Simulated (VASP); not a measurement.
# Ta2AsN (P-6m2) in VASP: a series of runs

The runs below take Ta2AsN through single point, relaxation of cell and atoms, with PBE.

All numbers are computed with VASP 6.6.1; they aren't measurements. Logs are shortened: lines on timing, memory, paths and dates and some standing lists are left out, and cuts for length are marked.

## Step 1: The cell of the first run

The structure is hexagonal, space group P-6m2 (No. 187). The conventional cell has a = 3.269 Å, b = 3.269 Å, c = 5.274 Å, α = 90.00°, β = 90.00°, γ = 120.00°. Ta (site symmetry 3m) has 3 N at 2.30 Å and 3 As at 2.30 Å and 2 Ta at 2.64 Å within 3.0 Å. As (site symmetry -6m2) has 6 Ta at 2.30 Å within 3.0 Å. N (site symmetry -6m2) has 6 Ta at 2.30 Å within 3.0 Å.

## Step 2: Single point, PBE

INCAR

```
PREC     = Accurate       # precision mode
ENCUT    = 600            # plane-wave cutoff, eV
EDIFF    = 1E-6           # SCF threshold, eV
ISMEAR   = 0              # smearing method
SIGMA    = 0.1            # smearing width, eV
LREAL    = F              # projectors in reciprocal space
LASPH    = T              # aspherical terms in the spheres
NELM     = 120            # most SCF steps
ALGO     = Normal         # electronic algorithm
ISIF     = 2              # what is computed and relaxed
LWAVE    = F              # write WAVECAR
LCHARG   = F              # write CHGCAR
GGA      = PE             # functional
NBANDS   = 24             # bands
GGA_COMPAT= F
```

KPOINTS

```
regular mesh
0
Gamma
  6 6 4
```

POSCAR

```
Ta2AsN
1.0
    3.2688383483      0.0000000000      0.0000000000
   -1.6344191742      2.8308970505      0.0000000000
    0.0000000000      0.0000000000      5.2743230189
Ta As N
2 1 1
Direct
    0.6666666667      0.3333333333      0.7500000000
    0.6666666667      0.3333333333      0.2500000000
    0.0000000000      0.0000000000      0.0000000000
    0.3333333333      0.6666666667      0.5000000000
```

Potentials or basis: VASP PAW PBE potentials, release 64 (Ta_pv, As, N).

Started as:

```
cat potpaw_PBE.64/Ta_pv/POTCAR potpaw_PBE.64/As/POTCAR potpaw_PBE.64/N/POTCAR > POTCAR
mpirun -np 1 vasp_std > vasp.out
```

OUTCAR:

```text
PREC = Accurate
   ENCUT = 600
   EDIFF = 1E-6
   ISMEAR = 0
   LREAL = F
   LASPH = T
   NELM = 120
   ISIF = 2
   GGA = PE

 ion  position               nearest neighbor table
   1  0.667  0.333  0.750-   4 2.30   4 2.30   3 2.30   3 2.30   3 2.30   4 2.30   2 2.64   2 2.64

   2  0.667  0.333  0.250-   4 2.30   4 2.30   3 2.30   3 2.30   3 2.30   4 2.30   1 2.64   1 2.64

   3  0.000  0.000  0.000-   1 2.30   2 2.30   1 2.30   2 2.30   1 2.30   2 2.30
   4  0.333  0.667  0.500-   1 2.30   2 2.30   1 2.30   2 2.30   1 2.30   2 2.30

  LATTYP: Found a hexagonal cell.
 ALAT       =     3.2688383483
 C/A-ratio  =     1.6135160130

  Lattice vectors:

 A1 = (   3.2688383483,   0.0000000000,   0.0000000000)
 A2 = (  -1.6344191742,   2.8308970505,   0.0000000000)
 A3 = (   0.0000000000,   0.0000000000,   5.2743230189)

Analysis of symmetry for initial positions (statically):
=====================================================================
 Subroutine PRICEL returns:
 Original cell was already a primitive cell.

 Routine SETGRP: Setting up the symmetry group for a
 hexagonal supercell.

 Subroutine GETGRP returns: Found 12 space group operations
 (whereof 12 operations were pure point group operations)
 out of a pool of 24 trial point group operations.

The static configuration has the point symmetry D_3h.

Analysis of symmetry for dynamics (positions and initial velocities):
=====================================================================
 Subroutine PRICEL returns:
 Original cell was already a primitive cell.

 Routine SETGRP: Setting up the symmetry group for a
 hexagonal supercell.

 Subroutine GETGRP returns: Found 12 space group operations
 (whereof 12 operations were pure point group operations)
 out of a pool of 24 trial point group operations.

The dynamic configuration has the point symmetry D_3h.

 Subroutine INISYM returns: Found 12 space group operations
 (whereof 12 operations are pure point group operations),
 and found     1 'primitive' translations

----------------------------------------------------------------------------------------

                                     Primitive cell

  volume of cell :      48.8072

  direct lattice vectors                    reciprocal lattice vectors
     3.268838348  0.000000000  0.000000000     0.305919074  0.176622460  0.000000000
    -1.634419174  2.830897050  0.000000000     0.000000000  0.353244919  0.000000000
     0.000000000  0.000000000  5.274323019     0.000000000  0.000000000  0.189597792

  length of vectors
     3.268838348  3.268838348  5.274323019     0.353244919  0.353244919  0.189597792

  position of ions in fractional coordinates (direct lattice)
     0.666666667  0.333333333  0.750000000
     0.666666667  0.333333333  0.250000000
     0.000000000  0.000000000  0.000000000
     0.333333333  0.666666667  0.500000000

  ion indices of the primitive-cell ions
   primitive index   ion index
                 1           1
                 2           2
                 3           3
                 4           4

----------------------------------------------------------------------------------------

 KPOINTS: regular mesh

Automatic generation of k-mesh.
 Grid dimensions read from file:
 generate k-points for:    6    6    4

 Generating k-lattice:

  Cartesian coordinates                     Fractional coordinates (reciprocal lattice)
     0.050986512  0.029437077  0.000000000     0.166666667  0.000000000  0.000000000
     0.000000000  0.058874153  0.000000000     0.000000000  0.166666667  0.000000000
     0.000000000  0.000000000  0.047399448     0.000000000  0.000000000  0.250000000

  Length of vectors
     0.058874153  0.058874153  0.047399448

  Shift w.r.t. Gamma in fractional coordinates (k-lattice)
     0.000000000  0.000000000  0.000000000

 Subroutine IBZKPT returns following result:
 ===========================================

 Found     21 irreducible k-points:

 Following reciprocal coordinates:
            Coordinates               Weight
  0.000000  0.000000  0.000000      1.000000
  0.166667  0.000000  0.000000      6.000000
  0.333333  0.000000  0.000000      6.000000
  0.500000  0.000000  0.000000      3.000000
  0.166667  0.166667  0.000000      6.000000
  0.333333  0.166667  0.000000     12.000000
[... 13 lines left out ...]
  0.333333  0.166667  0.500000     12.000000
  0.333333  0.333333  0.500000      2.000000
   k-points           NKPTS =     21   k-points in BZ     NKDIM =     21   number of bands    NBANDS=     24
   number of dos      NEDOS =    301   number of ions     NIONS =      4
   total plane-waves  NPLWV =  32928
   dimension x,y,z NGX =    28 NGY =   28 NGZ =   42
   dimension x,y,z NGXF=    56 NGYF=   56 NGZF=   84
   ions per type =               2   1   1
   NGX,Y,Z   is equivalent  to a cutoff of  14.24, 14.24, 13.24 a.u.
   NGXF,Y,Z  is equivalent  to a cutoff of  28.48, 28.48, 26.48 a.u.
 SYSTEM =  unknown system
   PREC   = accura    normal or accurate (medium, high low for compatibility)
   ISTART =      0    job   : 0-new  1-cont  2-samecut
   ICHARG =      2    charge: 1-file 2-atom 10-const
   ISPIN  =      1    spin polarized calculation?
   LNONCOLLINEAR =      F non collinear calculations
   LSORBIT =      F    spin-orbit coupling
   LASPH  =      T    aspherical Exc in radial PAW
   ENCUT  =  600.0 eV  44.10 Ry    6.64 a.u.   6.53  6.53 10.53*2*pi/ulx,y,z
   NELM   =    120;   NELMIN=  2; NELMDL= -5     # of ELM steps
   EDIFF  = 0.1E-05   stopping-criterion for ELM
   LREAL  =      F    real-space projection
   EDIFFG = 0.1E-04   stopping-criterion for IOM
   NSW    =      0    number of steps for IOM
   IBRION =     -1    ionic relax: 0-MD 1-quasi-New 2-CG
   NFREE  =      0    steps in history (QN), initial steepest desc. (CG)
   ISIF   =      2    stress and relaxation
   ISYM   =      2    0-nonsym 1-usesym 2-fastsym
   POTIM  = 0.5000    time-step for ionic-motion
   TEBEG  =    0.0;   TEEND  =   0.0 temperature during run
   PSTRESS=    0.0 pullay stress
   NELECT =      32.0000    total number of electrons
   NUPDOWN=      -1.0000    fix difference up-down
   EMIN   =  10.00;   EMAX   =-10.00  energy-range for DOS
   EFERMI =   0.00;   METHOD = LEGACY
   ISMEAR =     0;   SIGMA  =   0.10  broadening in eV -4-tet -1-fermi 0-gaus
   EFERMI_NEDOS =   21; number of points for ismear=-14 and -15
   IALGO  =     38    algorithm
   IMIX   =      4    mixing-type and parameters
     AMIX     =   0.40;   BMIX     =  1.00
     AMIX_MAG =   1.60;   BMIX_MAG =  1.00
  volume/ion in A,a.u.               =      12.20        82.34
  Fermi-wavevector in a.u.,A,eV,Ry     =   1.422209  2.687585 27.520209  2.022678
  Thomas-Fermi vector in A             =   2.542937
   LORBIT       =      0    0 simple, 1 ext, 2 COOP (PROOUT), +10 PAW based schemes
   GGA     = PE    functional components
   LHFCALC =     F    Hartree Fock is set to
   AEXX    =    0.0000 exact exchange contribution
   IVDW    =     0    specifies the selected vdW correction
   LEPSILON=     F    determine dielectric tensor
   LRPA    =     F    only Hartree local field effects (RPA)
 non-spin polarized calculation
 Gauss-broadening in eV      SIGMA  =   0.10
  energy-cutoff  :      600.00
  volume of cell :       48.81
 maximum number of plane-waves:      1653
 NGX is ok and might be reduce to    28

 number of electron      31.9999998 magnetization

 Free energy of the ion-electron system (eV)
  ---------------------------------------------------
  ext. energy  EPLUGINS =         0.00000000
  ---------------------------------------------------
  free energy    TOTEN  =       -33.42761961 eV

  energy without entropy =      -33.41890419  energy(sigma->0) =      -33.42326190

 E-fermi :   9.2592     XC(G=0): -13.1306

 val. band max:        9.2107821398   @ k =   0.5000   0.0000   0.2500
 cond. band min:       9.2605442036   @ k =   0.1667   0.0000   0.2500
 fundamental gap:      0.0497620638
 Fermi energy:         9.2592136557

 k-point     1 :       0.0000    0.0000    0.0000
  band No.  band energies     occupation
      1     -26.7049      2.00000
      2     -25.6624      2.00000
      3     -25.6624      2.00000
      4     -25.4459      2.00000
      5     -25.4459      2.00000
      6     -24.8913      2.00000
[... 16 lines left out ...]
     23      15.5012      0.00000
     24      17.4569      0.00000

 k-point     2 :       0.1667    0.0000    0.0000
  band No.  band energies     occupation
      1     -26.6727      2.00000
      2     -25.7904      2.00000
      3     -25.6913      2.00000
      4     -25.5462      2.00000
      5     -25.4665      2.00000
      6     -24.8778      2.00000
[... 16 lines left out ...]
     23      16.1090      0.00000
     24      17.3503      0.00000

 k-point     3 :       0.3333    0.0000    0.0000
  band No.  band energies     occupation
      1     -26.6069      2.00000
      2     -26.0369      2.00000
      3     -25.7486      2.00000
      4     -25.7407      2.00000
      5     -25.5074      2.00000
      6     -24.8509      2.00000
[... 16 lines left out ...]
     23      17.0068      0.00000
     24      17.4450      0.00000
[... 433 lines left out ...]
 k-point    20 :       0.3333    0.1667    0.5000
  band No.  band energies     occupation
      1     -25.9757      2.00000
      2     -25.9149      2.00000
      3     -25.8074      2.00000
      4     -25.7354      2.00000
      5     -25.6992      2.00000
      6     -25.6858      2.00000
[... 16 lines left out ...]
     23      15.3770      0.00000
     24      16.2773      0.00000

 k-point    21 :       0.3333    0.3333    0.5000
  band No.  band energies     occupation
      1     -25.9162      2.00000
      2     -25.8639      2.00000
      3     -25.8484      2.00000
      4     -25.8214      2.00000
      5     -25.7962      2.00000
      6     -25.6847      2.00000
[... 16 lines left out ...]
     23      16.1912      0.00000
     24      17.0739      0.00000

------------------------ aborting loop because EDIFF is reached ----------------------------------------

  FORCE on cell =-STRESS in cart. coord.  units (eV):
  Direction    XX          YY          ZZ          XY          YZ          ZX
  --------------------------------------------------------------------------------------
  -------------------------------------------------------------------------------------
  Total       18.1625622     18.1625622     35.0341710     -0.0000000      0.0000000      0.0000000
  in kB      596.2157607    596.2157607   1150.0538686     -0.0000000      0.0000000      0.0000000
  external PRESSURE =     780.8284633 kB  Pullay stress =       0.0000000 kB

 VOLUME and BASIS-vectors are now :
 -----------------------------------------------------------------------------
  energy-cutoff  :      600.00
  volume of cell :       48.81
      direct lattice vectors                 reciprocal lattice vectors
     3.268838348  0.000000000  0.000000000     0.305919074  0.176622460  0.000000000
    -1.634419174  2.830897050  0.000000000     0.000000000  0.353244919  0.000000000
     0.000000000  0.000000000  5.274323019     0.000000000  0.000000000  0.189597792

 POSITION                                       TOTAL-FORCE (eV/Angst)
 -----------------------------------------------------------------------------------
      1.63442      0.94363      3.95574        -0.000000      0.000000     -7.968027
      1.63442      0.94363      1.31858        -0.000000      0.000000      7.968027
      0.00000      0.00000      0.00000        -0.000000      0.000000      0.000000
     -0.00000      1.88726      2.63716         0.000000      0.000000      0.000000
 -----------------------------------------------------------------------------------
    total drift:                               -0.000000      0.000000      0.000000

  FREE ENERGIE OF THE ION-ELECTRON SYSTEM (eV)
  ---------------------------------------------------
  free  energy   TOTEN  =       -33.4276196088 eV

  energy  without entropy=      -33.4189041856  energy(sigma->0) =      -33.42326190
```

Wall time 36 s (1 thread of Intel Xeon (Emerald Rapids), shared host); peak memory 0.19 GiB.

Results:

| Property | Result |
| --- | --- |
| Free energy | -33.4276 eV |
| Pressure | 78.1 GPa |
| Largest force | 7.968 eV/Å |
| Band gap on the k mesh | zero (bands 16 and 17 overlap by 2.15 eV) |

Forces on the atoms (eV/Å):
```
Ta   0.000  0.000 -7.968
Ta   0.000  0.000  7.968
As   0.000  0.000  0.000
N    0.000  0.000  0.000
```

Stress tensor (GPa, compression positive):
```
 59.62   0.00   0.00
  0.00  59.62   0.00
  0.00   0.00 115.01
```

Levels at points of the mesh, in eV from the Fermi level:
| k point | band 12 | band 13 | band 14 | band 15 | band 16 | band 17 | band 18 | band 19 | band 20 | band 21 |
| --- | --- | --- | --- | --- | --- | --- | --- | --- | --- | --- |
| (0.00, 0.00, 0.00) | -4.46 | -1.78 | -1.78 | -1.61 | -1.43 | -1.43 | -0.80 | -0.80 | 2.86 | 3.72 |
| (0.50, 0.00, 0.00) | -4.76 | -4.48 | -4.00 | -2.84 | 0.29 | 1.86 | 2.01 | 2.60 | 3.65 | 4.29 |
| (0.00, 0.00, 0.50) | -5.04 | -4.41 | -4.41 | -0.51 | -0.51 | -0.41 | 0.12 | 0.12 | 0.61 | 3.28 |
| (0.50, 0.00, 0.50) | -4.76 | -4.59 | -4.50 | -1.88 | -1.07 | 2.47 | 2.51 | 2.72 | 3.09 | 3.72 |

Caveat: the k points lie up to 0.37 Å⁻¹ apart, too coarse for converged energies and pressures of a metal; spin-orbit coupling is left out, which moves the levels of the heavy elements; forces of over 1 eV/Å act on the atoms, so gaps and moduli don't describe the material at rest.

## Step 3: Relaxation of cell and atoms, PBE

INCAR

```
  ALGO = Normal
  EDIFF = 1E-7
  EDIFFG = -0.05
  ENCUT = 600
  GGA = PE
  GGA_COMPAT = False
  IBRION = 2
  ISIF = 3
  ISMEAR = 0
  LASPH = True
  LCHARG = False
  LREAL = False
  LWAVE = False
  NELM = 120
  NELMIN = 4
  NSW = 100
  PREC = Accurate
  SIGMA = 0.1
```

KPOINTS

```
k-points
0
Gamma
  9 9 4
```

POSCAR is that of step 2.

Potentials or basis: VASP PAW PBE potentials, release 64 (Ta_pv, As, N).

Started as:

```
cat potpaw_PBE.64/Ta_pv/POTCAR potpaw_PBE.64/As/POTCAR potpaw_PBE.64/N/POTCAR > POTCAR
mpirun -np 1 vasp_std > vasp.out
```

It took 14 min on 1 thread of Intel Xeon (Emerald Rapids), shared host; peak memory 0.22 GiB.

The run converged. Its results:

* Free energy: -38.6970 eV
* Relaxed volume: 13.98 Å³/atom
* Relaxed cell: a = 3.106 Å, b = 3.106 Å, c = 6.690 Å, α = 90.00°, β = 90.00°, γ = 120.00°
* Space group after relaxing (to 0.1 Å): P-6m2 (No. 187)
* Pressure after relaxing: -0.3 GPa
* Largest force after relaxing: 0.017 eV/Å
* Band gap on the k mesh: zero (bands 16 and 17 overlap by 0.89 eV)

Forces in eV/Å, atoms in the order of the input:
```
Ta   0.000  0.000 -0.017
Ta   0.000  0.000  0.017
As   0.000  0.000  0.000
N    0.000  0.000  0.000
```

Stress tensor (GPa, compression positive):
```
-0.38  0.00  0.00
 0.00 -0.38  0.00
 0.00  0.00  0.00
```

Final structure:
```yaml
crystal:
  lattice:
    - [3.10645, 0.00000, 0.00000]
    - [-1.55323, 2.69027, 0.00000]
    - [0.00000, 0.00000, 6.69048]
  atoms:
    - { symbol: Ta, position: [0.66667, 0.33333, 0.71243] }
    - { symbol: Ta, position: [0.66667, 0.33333, 0.28757] }
    - { symbol: As, position: [0.00000, 0.00000, 0.00000] }
    - { symbol: N, position: [0.33333, 0.66667, 0.50000] }
```

Levels at points of the mesh, in eV from the Fermi level:
```csv
k point,band 12,band 13,band 14,band 15,band 16,band 17,band 18,band 19,band 20
"(0.00, 0.00, 0.00)",-3.63,-3.15,-0.05,-0.05,0.44,0.44,1.41,1.41,2.43
"(0.00, 0.00, 0.50)",-4.15,-1.89,-0.75,-0.75,0.42,0.66,0.66,1.81,1.81
```

Caveat: a cell axis changed by over 15 % at a fixed basis, so the end point is rough; spin-orbit coupling is left out, which moves the levels of the heavy elements.

The gap in the log of VASP goes by the Fermi energy; the results here count the filled bands.